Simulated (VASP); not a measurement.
Input of a VASP 6.6.1 run:

Contents of INCAR:

```
PREC = Accurate
ENCUT = 520
EDIFF = 1E-6
ISMEAR = -1
SIGMA = 0.01
LREAL = F
LASPH = T
NELM = 200
ALGO = Normal
ISIF = 2
LWAVE = F
LCHARG = T
ISPIN = 2
MAGMOM = 0.01 0.01 0 0.01 0 0 0 0.01 0.01 0 0.01 0 0 0 0 0 0.01 0.01 0 0 0 0 0.01 0 0 0.01 0 0.16
LORBIT = 11
NUPDOWN = 1.0
LMAXMIX = 4
GGA = CA
LELF = T
LVHAR = T
NBANDS = 91
NELECT = 135.0
GGA_COMPAT = F
```

File KPOINTS:

```
Automatic mesh
0
Gamma
  1 1 1
  0.25 0.25 0.25
```

POSCAR

```
HfSi11N16
1.0
    7.6633883346      0.0000000000      0.0000000000
   -3.8316941673      6.6366889768      0.0000000000
    0.0000000000      0.0000000000      5.8522779955
Si N Hf
11 16 1
Direct
    0.2356028110      0.8271389823      0.3753699150
    0.3939021865      0.2203896501      0.1240329667
    0.8239690743      0.5902277582      0.1252495763
    0.1686690633      0.4067823774      0.3700116324
    0.5884605571      0.7609820390      0.3733138494
    0.7599057152      0.1710022356      0.1259806745
    0.2369374076      0.8283818519      0.8716928561
    0.8424921678      0.6017931291      0.6265259539
    0.1676809529      0.4086018996      0.8788762654
    0.5884190551      0.7606049710      0.8751680484
    0.7780765060      0.1698386246      0.6255613675
    0.3318946534      0.6650715033      0.3718249787
    0.6553032599      0.3284784173      0.1283702316
    0.9729303357      0.6822654691      0.3700157751
    0.3123709190      0.9662769740      0.1236285525
    0.6660210162      0.6942222253      0.1244927911
    0.2950042915      0.2836761726      0.3360833394
    0.0135706881      0.3488795447      0.1243972958
    0.7036508204      0.0234715503      0.3756009786
    0.3320382724      0.6663076494      0.8758100132
    0.7147036978      0.3494826919      0.6309259967
    0.9739773083      0.6838850641      0.8815793746
    0.2999134872      0.9609013376      0.6231742973
    0.6564397345      0.6773520488      0.6238771539
    0.3027609162      0.2945075939      0.9122469533
    0.0363693107      0.3219383188      0.6244296460
    0.7039200340      0.0234445973      0.8750336616
    0.4220210231      0.2760726409      0.6252327732
```

Potentials or basis: VASP PAW LDA potentials, release 64 (Si, N, Hf_pv).

Run with:

```bash
$ cat potpaw_LDA.64/Si/POTCAR potpaw_LDA.64/N/POTCAR potpaw_LDA.64/Hf_pv/POTCAR > POTCAR
$ mpirun -np 1 vasp_std > vasp.out
```

Question: Estimate the largest force.

Answer: 0.429 eV/Å.

Forces in eV/Å, atoms in the order of the input:
```
Si  -0.061 -0.025 -0.005
Si   0.057  0.021 -0.021
Si  -0.015 -0.030  0.070
Si  -0.067 -0.024 -0.178
Si   0.024 -0.056 -0.043
Si   0.019  0.129 -0.122
Si  -0.130 -0.028  0.058
Si   0.035 -0.073 -0.096
Si  -0.030  0.030  0.170
Si  -0.012 -0.019  0.074
Si   0.023 -0.008  0.052
N    0.020 -0.058  0.038
N    0.067  0.023 -0.031
N    0.084 -0.009 -0.006
N   -0.011 -0.104 -0.005
N   -0.073 -0.017  0.010
N    0.032  0.296  0.309
N   -0.020 -0.145  0.018
N   -0.053  0.135  0.013
N    0.041 -0.088 -0.042
N   -0.198 -0.050 -0.114
N    0.079 -0.009 -0.077
N    0.004  0.060  0.061
N   -0.122 -0.059  0.074
N    0.150  0.104 -0.079
N    0.100  0.050  0.003
N   -0.054  0.073  0.034
Hf   0.111 -0.117 -0.164
```

Caveat: the k points lie up to 0.54 Å⁻¹ apart; the cell carries a net charge on a neutralising background, which shifts energy and pressure; the total moment is fixed, so each spin has its own Fermi level and the state may be an excited one.

The LDA single point behind this (28 atoms in its input) needed 14 min of wall time on one MPI rank of Intel Xeon 8481C. The host was shared with other jobs.
